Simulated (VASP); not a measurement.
# GaN (g.b): single point with PBEsol+D4

GaN (g.b), a slab with vacuum:

```
CELL_PARAMETERS angstrom
3.15140 0.00000 0.00000
-1.57570 2.72919 0.00000
0.00000 0.00000 21.32000
ATOMIC_POSITIONS crystal
Ga 0.33333 0.66667 0.63980
N 0.00000 0.00000 0.64146
```

| Quantity | Value |
| --- | --- |
| Program | VASP 6.6.1 |
| Task | single point |
| Functional | PBEsol |
| Dispersion | D4 |
| Potentials or basis | VASP PAW PBE potentials, release 64 (Ga_d, N) |
| Cutoff | 520 eV |
| k mesh | 12 × 12 × 1 |
| Occupations | gaussian, width 0.04 eV |
| Spin | no spin polarisation |

The largest force is 0.129 eV/Å. The band gap on the k mesh is 2.50 eV, indirect (least direct gap 2.67 eV) and the dispersion energy per atom is -0.077 eV.

Forces on the atoms (eV/Å):
```
Ga   0.000  0.000  0.129
N    0.000  0.000 -0.129
```

Levels at points of the mesh, in eV from the valence-band top:
| k point | band 6 | band 7 | band 8 | band 9 | band 10 | band 11 | band 12 | band 13 |
| --- | --- | --- | --- | --- | --- | --- | --- | --- |
| (0.00, 0.00, 0.00) | -12.31 | -2.78 | -0.17 | -0.17 | 2.50 | 4.92 | 5.27 | 5.72 |
| (0.50, 0.00, 0.00) | -11.12 | -6.26 | -2.12 | -0.37 | 4.83 | 5.60 | 8.53 | 9.50 |

Run time: 2 min on 1 thread of Intel Xeon 6975P-C, on a shared host, peak memory 0.3 GiB.

Caveat: the PAW data sets were made with another functional, which shifts forces and pressure a little.
